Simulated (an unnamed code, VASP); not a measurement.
# Mg: VASP beside the unnamed code

The input INCAR:

```
ALGO = Normal
EDIFF = 1E-7
EDIFFG = -0.05
ENCUT = 600
GGA = PS
IBRION = 2
ISIF = 3
ISMEAR = 0
LASPH = True
LCHARG = False
LREAL = False
LWAVE = False
NELM = 80
NSW = 80
PREC = Accurate
SIGMA = 0.1
```

Contents of KPOINTS:

```
k-points
0
Gamma
  10 10 10
```

The input POSCAR:

```
Mg
1.0
   -1.5109919964      1.5109919964      1.4220273727
    1.5109919964     -1.5109919964      1.4220273727
    1.5109919964      1.5109919964     -1.4220273727
Mg
1
Direct
    0.0000000000      0.0000000000      0.0000000000
```

Input for the unnamed code:

```yaml
crystal:
  lattice:
    - [-1.5109919964, 1.5109919964, 1.4220273727]
    - [1.5109919964, -1.5109919964, 1.4220273727]
    - [1.5109919964, 1.5109919964, -1.4220273727]
  atoms:
    - { symbol: Mg, position: [0.0, 0.0, 0.0] }
basis:
  ecutwfc: 420
kpoints:
  mp_grid: { grid: [10, 10, 10] }
hamiltonian:
  xc: pbesol
scf:
  occupations: { method: gaussian, width: 0.1 }
output:
  forces: true
  stress: true
  eigenvalues: true
relax:
  adjacent_minimum: "off"
  f_tol: 0.05
  max_steps: 60
  cell: { stress_tol: 0.5 }
```

Alike in both runs: task relaxation of cell and atoms; functional PBEsol; k mesh 10 × 10 × 10; occupations gaussian, width 0.1 eV; no spin polarisation.

|  | VASP | unnamed code |
| --- | --- | --- |
| version | VASP 6.6.1 | unnamed code |
| potentials or method | VASP PAW PBE potentials, release 64 (Mg), cutoff 600 eV | scalar-relativistic, plane waves, PAW |
| valence electrons in the cell | 2 | 10 |

VASP gave:

| Item | Value |
| --- | --- |
| gap on the k mesh at the Fermi level, each at its own relaxed structure (eV) | none |
| relaxed volume (Å³/atom) | 22.60 |
| relaxed length of the cell vector where the two differ most in proportion (Å) | 3.087 |

Question: What did the unnamed code give for the same quantities?

Answer: gap on the k mesh at the Fermi level, each at its own relaxed structure (eV): none; relaxed volume (Å³/atom): 22.31; relaxed length of the cell vector where the two differ most in proportion (Å): 3.073.

VASP's potentials were made for PBE, not for PBEsol. A gap of «none» marks a metal or a gap that the smearing closes. VASP's potentials hold 2 valence electrons a cell and the unnamed code's 10, so a difference there can come from the potentials and not from the codes.

Noted on VASP's run: the volume moved by over 15 %.

Time and hardware:

- unnamed code: 5.6 s of wall time on 1 thread of an Intel Xeon 6975P-C (Granite Rapids), started by `dft run input.yaml --threads 1 --pin off --max-ram 2560MiB --backend cpu --events-out ev --progress --plain --runs-dir out`.

Each time is that of a single run on a host shared with other jobs, which can slow it. The unnamed code's time covers its whole relaxation, of 9 steps. The unnamed code was a development build. These times show the scale of the cost.
